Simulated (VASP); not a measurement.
BiTe4:

```xyz
5
Lattice="-3.4370 3.4370 3.4370 3.4370 -3.4370 3.4370 3.4370 3.4370 -3.4370" Properties=species:S:1:pos:R:3 pbc="T T T"
Bi    0.0000    0.0000    0.0000
Te    1.7185    1.7185    1.7185
Te   -1.7185    1.7185    1.7185
Te    1.7185    1.7185   -1.7185
Te    1.7185   -1.7185    1.7185
```

The cell was generated, and may not be a known phase.

* Program: VASP 6.6.1
* Task: relaxation of cell and atoms
* Functional: PBE
* Potentials or basis: VASP PAW PBE potentials, release 64 (Bi_d, Te)
* Cutoff: 600 eV
* k mesh: 4 × 4 × 4
* Occupations: gaussian, width 0.1 eV
* Spin: no spin polarisation

At the start: pressure 8.2 GPa; volume 32.48 Å³/atom.

Problem. Where does the relaxation end?

Solution. Over 3 steps the energy falls by 120.3 meV/atom and the volume is 37.88 Å³/atom (+16.6 %); space group Im-3m (No. 229, to 0.1 Å) before and after.

Step by step:
```
step  energy change (eV)  largest force (eV/Å)  pressure (GPa)  volume (Å³)
   1              0.0000                0.0000            8.22       162.40
   2             -0.4797                0.0000           -2.38       204.82
   3             -0.6015                0.0000            0.05       189.40
```

Final structure:
```xyz
5
Lattice="-3.6178 3.6178 3.6178 3.6178 -3.6178 3.6178 3.6178 3.6178 -3.6178" Properties=species:S:1:pos:R:3 pbc="T T T"
Bi    0.0000    0.0000    0.0000
Te    1.8089    1.8089    1.8089
Te   -1.8089    1.8089    1.8089
Te    1.8089    1.8089   -1.8089
Te    1.8089   -1.8089    1.8089
```

Caveat: the volume moved by over 15 % at a fixed basis, so the end points are rough; an odd number of electrons without spin polarisation forces a metal; a magnetic or distorted state may lie lower.

Time and hardware: the PBE cell relaxation behind this (5 atoms in its input) took 3.8 min of wall time on one MPI rank of Intel Xeon 8259CL. Command: `mpirun -np 1 vasp_std > vasp.out`. The host was shared with other jobs, which can slow a run.
